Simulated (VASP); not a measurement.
Write the native input for VASP 6.6.1 that does the following.

```
Task                   : single point
Functional             : PBE
Potentials or basis    : VASP PAW PBE potentials, release 64 (Y_sv, N)
Cutoff                 : 600 eV
k mesh                 : 6 × 6 × 6
Occupations            : gaussian, width 0.01 eV
Spin                   : no spin polarisation
Dipole correction      : no
Further INCAR settings : ALGO = Normal; EDIFF = 1e-06; NBANDS = 15
```

The structure of YN lies in POSCAR:

```
YN
1.0
    0.0000000000      2.6031099720      2.6031099720
    2.6031099720      0.0000000000      2.6031099720
    2.6031099720      2.6031099720      0.0000000000
Y N
1 1
Direct
    0.0000000000      0.0000000000      0.0000000000
    0.7500000000      0.7500000000      0.7500000000
```

One way to write it, as run:

INCAR

```
SYSTEM = YN
  PREC = Accurate
  ENCUT = 600
  EDIFF = 1E-6
  ISMEAR = 0
  SIGMA = 0.01
  LREAL = .FALSE.
  LASPH = .TRUE.
  NELM = 120
  ALGO = Normal
  ISIF = 2
  LWAVE = .FALSE.
  LCHARG = .FALSE.
  GGA = PE
  NBANDS = 15
  GGA_COMPAT = .FALSE.
```

KPOINTS

```
Automatic mesh
0
G
  6 6 6
  0 0 0
```

Potentials or basis: VASP PAW PBE potentials, release 64 (Y_sv, N).

Run with:

```sh
$ cat potpaw_PBE.64/Y_sv/POTCAR potpaw_PBE.64/N/POTCAR > POTCAR
$ mpirun -np 1 vasp_std > vasp.out
```

Results of the run:

```json
{"Pressure": "4.8 GPa", "Band gap on the k mesh": "2.16 eV, indirect (least direct gap 2.27 eV)"}
```

Wall time 11 s on 1 thread of Intel(R) Xeon(R) 6975P-C (Granite Rapids), with other jobs on the host, peak memory 0.19 GiB.
